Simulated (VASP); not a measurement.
# Be2Zn5CdHg4Te12 (P1) in VASP: single point with PBE

Aim: the single point of Be2Zn5CdHg4Te12 with PBE.

Everything below comes from runs of VASP 6.6.1. Logs are shortened: lines on timing, memory, paths and dates and some standing lists are left out, and cuts for length are marked.

**1. The cell of the first run**

The typed cell holds 24 atoms: a = 8.900 Å, b = 8.898 Å, c = 10.841 Å, α = 89.83°, β = 90.17°, γ = 120.29°.

**2. Single point, PBE**

INCAR reads:

```
SYSTEM = Be2Zn5CdHg4Te12
  ALGO = Normal
  EDIFF = 1E-6
  ENCUT = 520
  GGA = PE
  ISIF = 2
  ISMEAR = 0
  ISYM = 0
  LASPH = .True.
  LCHARG = .False.
  LREAL = Auto
  LWAVE = .False.
  NBANDS = 116
  NELM = 80
  PREC = Accurate
  SIGMA = 0.1
```

KPOINTS reads:

```
k-points
0
Gamma
  3 3 2
  0 0 0
```

POSCAR reads:

```
Be2Zn5CdHg4Te12
1.0
   -6.2766364321     -6.3098197038     -0.0105655639
    0.0116439917      6.3087045450      6.2744347834
   -6.2516948254      6.2742493149     -6.2516772299
Be Zn Cd Te Hg
2 5 1 12 4
Direct
    0.5026846216      0.5104279280      0.0062277007
    0.6661698411      0.8307528452      0.3318218328
    0.9901255019      0.9983319583      0.0077442682
    0.8343527456      0.1581046511      0.6490267428
    0.1697552704      0.3358155889      0.3247171179
    0.8244433669      0.6675748710      0.6729905008
    0.3430144781      0.6630159269      0.6597616851
    0.0007701452      0.5015081331      0.9825736207
    0.3343346802      0.1930094243      0.9483411257
    0.8413037441      0.1561513256      0.8954385435
    0.6779542852      0.3397923061      0.5939948025
    0.1645384997      0.3385626609      0.5705260918
    0.5024125037      0.5281362853      0.2371961534
    0.0072516914      0.4952371947      0.2429273487
    0.3532779194      0.6508802614      0.9069195160
    0.8071948192      0.6668885343      0.9211441236
    0.6673890148      0.8275207641      0.5621322595
    0.1597710221      0.8200166301      0.6072783806
    0.5148964778      0.9841466609      0.2634515247
    0.9746105565      0.9967050532      0.2545507184
    0.5025943169      0.9981714862      1.0009919764
    0.3322513512      0.1730047959      0.6861715319
    0.6615075870      0.3415512078      0.3315657196
    0.1626616196      0.8349883877      0.3446223355
```

Potentials or basis: VASP PAW PBE potentials, release 64 (Be, Zn, Cd, Te, Hg).

Started as:

```bash
$ cat potpaw_PBE.64/Be/POTCAR potpaw_PBE.64/Zn/POTCAR potpaw_PBE.64/Cd/POTCAR potpaw_PBE.64/Te/POTCAR potpaw_PBE.64/Hg/POTCAR > POTCAR
$ mpirun -np 1 vasp_std > vasp.out
```

OUTCAR:

```text
SYSTEM = Be2Zn5CdHg4Te12
   EDIFF = 1E-6
   ENCUT = 520
   GGA = PE
   ISIF = 2
   ISMEAR = 0
   ISYM = 0
   LASPH = .True.
   LREAL = Auto
   NELM = 80
   PREC = Accurate

 ion  position               nearest neighbor table
   1  0.503  0.510  0.006-  15 2.48  13 2.51  16 2.52   9 2.52
   2  0.666  0.831  0.332-  19 2.46  17 2.50  20 2.52  13 2.54
   3  0.990  0.998  0.008-  10 2.66  20 2.68  16 2.72   9 2.73
   4  0.834  0.158  0.649-  10 2.67  11 2.68  12 2.68  17 2.71
   5  0.170  0.336  0.325-  14 2.64  12 2.67  20 2.72  13 2.74
   6  0.824  0.668  0.673-  11 2.67  18 2.68  16 2.69  17 2.72
[... 16 lines left out ...]
  23  0.662  0.342  0.332-  14 2.83  11 2.85  13 2.86  19 2.86
  24  0.163  0.835  0.345-  14 2.84  18 2.85  19 2.86  20 2.87

IMPORTANT INFORMATION: All symmetrisations will be switched off!
NOSYMM: (Re-)initialisation of all symmetry stuff for point group C_1.

----------------------------------------------------------------------------------------

                                     Primitive cell

  volume of cell :     741.2764

  direct lattice vectors                    reciprocal lattice vectors
    -6.276636432 -6.309819704 -0.010565564    -0.106313054 -0.052818435  0.053304213
     0.011643992  6.308704545  6.274434783    -0.053304341  0.052845949  0.106341243
    -6.251694825  6.274249315 -6.251677230    -0.053318708  0.053127586 -0.053318810

  length of vectors
     8.900005687  8.897663765 10.841280406     0.130129134  0.130163386  0.092240558

  position of ions in fractional coordinates (direct lattice)
     0.502684622  0.510427928  0.006227701
     0.666169841  0.830752845  0.331821833
     0.990125502  0.998331958  0.007744268
     0.834352746  0.158104651  0.649026743
     0.169755270  0.335815589  0.324717118
     0.824443367  0.667574871  0.672990501
[... 16 lines left out ...]
     0.661507587  0.341551208  0.331565720
     0.162661620  0.834988388  0.344622335

  ion indices of the primitive-cell ions
   primitive index   ion index
                 1           1
                 2           2
                 3           3
                 4           4
                 5           5
                 6           6
[... 16 lines left out ...]
                23          23
                24          24

----------------------------------------------------------------------------------------

 KPOINTS: k-points

Automatic generation of k-mesh.
 Grid dimensions read from file:
 generate k-points for:    3    3    2

 Generating k-lattice:

  Cartesian coordinates                     Fractional coordinates (reciprocal lattice)
    -0.035437685 -0.017606145  0.017768071     0.333333333 -0.000000000  0.000000000
    -0.017768114  0.017615316  0.035447081    -0.000000000  0.333333333 -0.000000000
    -0.026659354  0.026563793 -0.026659405    -0.000000000  0.000000000  0.500000000

  Length of vectors
     0.043376378  0.043387795  0.046120279

  Shift w.r.t. Gamma in fractional coordinates (k-lattice)
     0.000000000  0.000000000  0.000000000

 Subroutine IBZKPT returns following result:
 ===========================================

 Found     10 irreducible k-points:

 Following reciprocal coordinates:
            Coordinates               Weight
  0.000000  0.000000  0.000000      1.000000
  0.333333 -0.000000  0.000000      2.000000
 -0.000000  0.333333 -0.000000      2.000000
  0.333333  0.333333  0.000000      2.000000
 -0.333333  0.333333 -0.000000      2.000000
 -0.000000  0.000000  0.500000      1.000000
  0.333333 -0.000000  0.500000      2.000000
  0.000000  0.333333  0.500000      2.000000
  0.333333  0.333333  0.500000      2.000000
 -0.333333  0.333333  0.500000      2.000000
   k-points           NKPTS =     10   k-points in BZ     NKDIM =     10   number of bands    NBANDS=    116
   number of dos      NEDOS =    301   number of ions     NIONS =     24
   total plane-waves  NPLWV = 411600
   dimension x,y,z NGX =    70 NGY =   70 NGZ =   84
   dimension x,y,z NGXF=   140 NGYF=  140 NGZF=  168
   ions per type =               2   5   1  12   4
   NGX,Y,Z   is equivalent  to a cutoff of  13.08, 13.08, 12.88 a.u.
   NGXF,Y,Z  is equivalent  to a cutoff of  26.15, 26.16, 25.76 a.u.
 SYSTEM =  Be2Zn5CdHg4Te12
   PREC   = accura    normal or accurate (medium, high low for compatibility)
   ISTART =      0    job   : 0-new  1-cont  2-samecut
   ICHARG =      2    charge: 1-file 2-atom 10-const
   ISPIN  =      1    spin polarized calculation?
   LNONCOLLINEAR =      F non collinear calculations
   LSORBIT =      F    spin-orbit coupling
   LASPH  =      T    aspherical Exc in radial PAW
   ENCUT  =  520.0 eV  38.22 Ry    6.18 a.u.  16.55 16.54 20.16*2*pi/ulx,y,z
   NELM   =     80;   NELMIN=  2; NELMDL= -5     # of ELM steps
   EDIFF  = 0.1E-05   stopping-criterion for ELM
   LREAL  =      T    real-space projection
   EDIFFG = 0.1E-04   stopping-criterion for IOM
   NSW    =      0    number of steps for IOM
   IBRION =     -1    ionic relax: 0-MD 1-quasi-New 2-CG
   NFREE  =      0    steps in history (QN), initial steepest desc. (CG)
   ISIF   =      2    stress and relaxation
   ISYM   =      0    0-nonsym 1-usesym 2-fastsym
   POTIM  = 0.5000    time-step for ionic-motion
   TEBEG  =    0.0;   TEEND  =   0.0 temperature during run
   PSTRESS=    0.0 pullay stress
   NELECT =     196.0000    total number of electrons
   NUPDOWN=      -1.0000    fix difference up-down
   EMIN   =  10.00;   EMAX   =-10.00  energy-range for DOS
   EFERMI =   0.00;   METHOD = LEGACY
   ISMEAR =     0;   SIGMA  =   0.10  broadening in eV -4-tet -1-fermi 0-gaus
   EFERMI_NEDOS =   21; number of points for ismear=-14 and -15
   IALGO  =     38    algorithm
   IMIX   =      4    mixing-type and parameters
     AMIX     =   0.40;   BMIX     =  1.00
     AMIX_MAG =   1.60;   BMIX_MAG =  1.00
  volume/ion in A,a.u.               =      30.89       208.43
  Fermi-wavevector in a.u.,A,eV,Ry     =   1.050752  1.985633 15.021911  1.104079
  Thomas-Fermi vector in A             =   2.185768
   LORBIT       =      0    0 simple, 1 ext, 2 COOP (PROOUT), +10 PAW based schemes
   GGA     = PE    functional components
   LHFCALC =     F    Hartree Fock is set to
   AEXX    =    0.0000 exact exchange contribution
   IVDW    =     0    specifies the selected vdW correction
   LEPSILON=     F    determine dielectric tensor
   LRPA    =     F    only Hartree local field effects (RPA)
 non-spin polarized calculation
 Gauss-broadening in eV      SIGMA  =   0.10
  energy-cutoff  :      520.00
  volume of cell :      741.28
 maximum number of plane-waves:     20074
 NGX is ok and might be reduce to    70
   NGX = 33   NGY = 33   NGZ = 41

 number of electron     195.9999999 magnetization

 Free energy of the ion-electron system (eV)
  ---------------------------------------------------
  ext. energy  EPLUGINS =         0.00000000
  ---------------------------------------------------
  free energy    TOTEN  =       -59.89949835 eV

  energy without entropy =      -59.89948641  energy(sigma->0) =      -59.89949238

 E-fermi :   3.2136     XC(G=0):  -8.6939

 val. band max:        2.9632566103   @ k =   0.0000   0.0000   0.0000
 cond. band min:       3.4638228387   @ k =   0.0000   0.0000   0.0000
 fundamental gap:      0.5005662284
 Fermi energy:         3.2135573389

 k-point     1 :       0.0000    0.0000    0.0000
  band No.  band energies     occupation
      1      -8.6817      2.00000
      2      -8.1798      2.00000
      3      -8.1660      2.00000
      4      -7.9382      2.00000
      5      -7.9254      2.00000
      6      -7.8858      2.00000
[... 102 lines left out ...]
    109       5.4847      0.00000
    110       5.5243      0.00000

 k-point     2 :       0.3333   -0.0000    0.0000
  band No.  band energies     occupation
      1      -8.5464      2.00000
      2      -8.2153      2.00000
      3      -8.0951      2.00000
      4      -8.0565      2.00000
      5      -7.9522      2.00000
      6      -7.9218      2.00000
[... 102 lines left out ...]
    109       6.0977      0.00000
    110       6.1959      0.00000

 k-point     3 :      -0.0000    0.3333   -0.0000
  band No.  band energies     occupation
      1      -8.5443      2.00000
      2      -8.2126      2.00000
      3      -8.0879      2.00000
      4      -8.0760      2.00000
      5      -7.9453      2.00000
      6      -7.9218      2.00000
[... 102 lines left out ...]
    109       6.0103      0.00000
    110       6.1645      0.00000

 k-point     4 :       0.3333    0.3333    0.0000
  band No.  band energies     occupation
      1      -8.3913      2.00000
      2      -8.2856      2.00000
      3      -8.2102      2.00000
      4      -7.9964      2.00000
      5      -7.9399      2.00000
      6      -7.9208      2.00000
[... 102 lines left out ...]
    109       6.5679      0.00000
    110       6.6212      0.00000

 k-point     5 :      -0.3333    0.3333   -0.0000
  band No.  band energies     occupation
      1      -8.5540      2.00000
      2      -8.2010      2.00000
      3      -8.0952      2.00000
      4      -8.0223      2.00000
      5      -7.9653      2.00000
      6      -7.9492      2.00000
[... 102 lines left out ...]
    109       6.1236      0.00000
    110       6.1940      0.00000

 k-point     6 :      -0.0000    0.0000    0.5000
  band No.  band energies     occupation
      1      -8.5366      2.00000
      2      -8.5125      2.00000
      3      -7.9836      2.00000
      4      -7.9583      2.00000
      5      -7.9471      2.00000
      6      -7.9146      2.00000
[... 102 lines left out ...]
    109       5.7689      0.00000
    110       5.8459      0.00000

 k-point     7 :       0.3333   -0.0000    0.5000
  band No.  band energies     occupation
      1      -8.4174      2.00000
      2      -8.3887      2.00000
      3      -8.1079      2.00000
      4      -8.0868      2.00000
      5      -7.9334      2.00000
      6      -7.9019      2.00000
[... 102 lines left out ...]
    109       6.2318      0.00000
    110       6.2933      0.00000

 k-point     8 :       0.0000    0.3333    0.5000
  band No.  band energies     occupation
      1      -8.4122      2.00000
      2      -8.3889      2.00000
      3      -8.1216      2.00000
      4      -8.0794      2.00000
      5      -7.9369      2.00000
      6      -7.9016      2.00000
[... 102 lines left out ...]
    109       6.2353      0.00000
    110       6.3364      0.00000

 k-point     9 :       0.3333    0.3333    0.5000
  band No.  band energies     occupation
      1      -8.3033      2.00000
      2      -8.2353      2.00000
      3      -8.1892      2.00000
      4      -8.1465      2.00000
      5      -8.0971      2.00000
      6      -8.0232      2.00000
[... 102 lines left out ...]
    109       6.3927      0.00000
    110       6.5243      0.00000

 k-point    10 :      -0.3333    0.3333    0.5000
  band No.  band energies     occupation
      1      -8.4296      2.00000
      2      -8.3917      2.00000
      3      -8.0850      2.00000
      4      -8.0346      2.00000
      5      -7.9451      2.00000
      6      -7.9292      2.00000
[... 102 lines left out ...]
    109       6.1919      0.00000
    110       6.3374      0.00000
 [bands above 110 left out]

------------------------ aborting loop because EDIFF is reached ----------------------------------------

  FORCE on cell =-STRESS in cart. coord.  units (eV):
  Direction    XX          YY          ZZ          XY          YZ          ZX
  --------------------------------------------------------------------------------------
  -------------------------------------------------------------------------------------
  Total        0.2367301      0.3721394      0.2247689     -0.0167497      0.0049944      0.0117561
  in kB        0.5116629      0.8043333      0.4858102     -0.0362024      0.0107948      0.0254093
  external PRESSURE =       0.6006021 kB  Pullay stress =       0.0000000 kB

 VOLUME and BASIS-vectors are now :
 -----------------------------------------------------------------------------
  energy-cutoff  :      520.00
  volume of cell :      741.28
      direct lattice vectors                 reciprocal lattice vectors
    -6.276636432 -6.309819704 -0.010565564    -0.106313054 -0.052818435  0.053304213
     0.011643992  6.308704545  6.274434783    -0.053304341  0.052845949  0.106341243
    -6.251694825  6.274249315 -6.251677230    -0.053318708  0.053127586 -0.053318810

 POSITION                                       TOTAL-FORCE (eV/Angst)
 -----------------------------------------------------------------------------------
     -3.18816      0.08736      3.15840        -0.000656     -0.007219     -0.007311
     -6.24608      3.11950      3.13102        -0.007274     -0.010848     -0.003086
     -6.25145      0.09926      6.20509        -0.006566     -0.015051     -0.000029
     -9.29261     -0.19502     -3.07430        -0.004898     -0.015017      0.003149
     -3.09161      3.08479      0.07523        -0.005396     -0.024072     -0.007272
     -9.37429      3.23195     -0.02738         0.000217      0.006791     -0.002560
[... 16 lines left out ...]
     -6.22091      0.06108      0.06321        -0.001003      0.009463      0.007867
     -3.16572      6.40358      3.08289         0.004815      0.014480     -0.010751
 -----------------------------------------------------------------------------------
    total drift:                               -0.015574      0.013365     -0.018160

  FREE ENERGIE OF THE ION-ELECTRON SYSTEM (eV)
  ---------------------------------------------------
  free  energy   TOTEN  =       -59.8994983531 eV

  energy  without entropy=      -59.8994864062  energy(sigma->0) =      -59.89949238
```

Run time: 18 min. Hardware: 1 thread of Intel Xeon 6975P-C (Granite Rapids), shared host; peak memory 1.2 GiB.

What came out:

* Free energy: -59.8995 eV
* Pressure: 0.1 GPa
* Largest force: 0.027 eV/Å
* Band gap on the k mesh: 0.50 eV, direct

Forces in eV/Å, atoms in the order of the input:
```
Be  -0.001 -0.007 -0.007
Be  -0.007 -0.011 -0.003
Zn  -0.007 -0.015  0.000
Zn  -0.005 -0.015  0.003
Zn  -0.005 -0.024 -0.007
Zn   0.000  0.007 -0.003
Zn   0.000 -0.009 -0.008
Cd   0.002  0.003  0.011
Te   0.008  0.009  0.003
Te   0.004  0.011  0.000
Te   0.004  0.002  0.001
Te   0.009  0.011 -0.004
Te   0.010 -0.004 -0.004
Te   0.003  0.010  0.006
Te   0.015 -0.002  0.004
Te  -0.010 -0.001  0.001
Te   0.002  0.005  0.002
Te   0.004  0.001  0.008
Te   0.002 -0.013  0.009
Te  -0.003  0.011  0.008
Hg  -0.022 -0.003 -0.014
Hg  -0.008  0.011 -0.002
Hg  -0.001  0.009  0.008
Hg   0.005  0.014 -0.011
```

Caveat: spin-orbit coupling is left out, which moves the levels of the heavy elements.
